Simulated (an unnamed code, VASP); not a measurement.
**One calculation of HC8, two programs**

```
C H
1.0
     2.47493   -4.31111    0.00000
     1.23821    2.15599    0.00000
     0.00000    0.00000    6.63483
C H
8 1
Direct
  0.03812 0.91485 0.76744
  0.54558 0.91971 0.75818
  0.29203 0.41621 0.26414
  0.79166 0.41599 0.26334
  0.45834 0.08401 0.26334
  0.95797 0.08379 0.26414
  0.21188 0.58515 0.76744
  0.70442 0.58029 0.75818
  0.12500 0.75000 0.93546
```

Alike in both runs: functional PBE; dispersion D3(BJ); k mesh 8 × 14 × 6; occupations gaussian, width 0.1 eV; no spin polarisation.

The unnamed code relaxed the structure, and its values are those at the end. VASP's run is a single point on that final structure, the one shown.

|  | VASP | unnamed code |
| --- | --- | --- |
| version | VASP 6.6.1 | unnamed code |
| potentials or method | VASP PAW PBE potentials, release 64 (C, H), cutoff 520 eV | scalar-relativistic, plane waves, PAW |
| valence electrons in the cell | 33 | 33 |

```tsv
	VASP	unnamed code	unnamed code less VASP
gap on the k mesh at the Fermi level (eV)	none	none	-
pressure (GPa)	0.5	0.0	-0.43
rms of the force components (eV/Å)	0.004	0.003	-0.0007
```

A gap of «none» marks a metal or a gap that the smearing closes.

Cost of the runs:

|  | unnamed code | VASP |
| --- | --- | --- |
| wall time | 44 s | not given |
| run on | 2 threads | 1 core |
| processor | Intel Xeon 6975P-C (Granite Rapids) | AMD EPYC 7R13 (Zen 3) |
| launch command | `dft run input.yaml --threads 2 --pin off --max-ram 5120MiB --backend cpu --events-out ev --progress --plain --runs-dir out` | `mpirun -np 1 vasp_std > vasp.out` |

Each time is that of a single run on a shared host, so it is rough. The unnamed code's time covers its whole relaxation, of 5 steps. The unnamed code was a development build. These times show the scale of the cost.
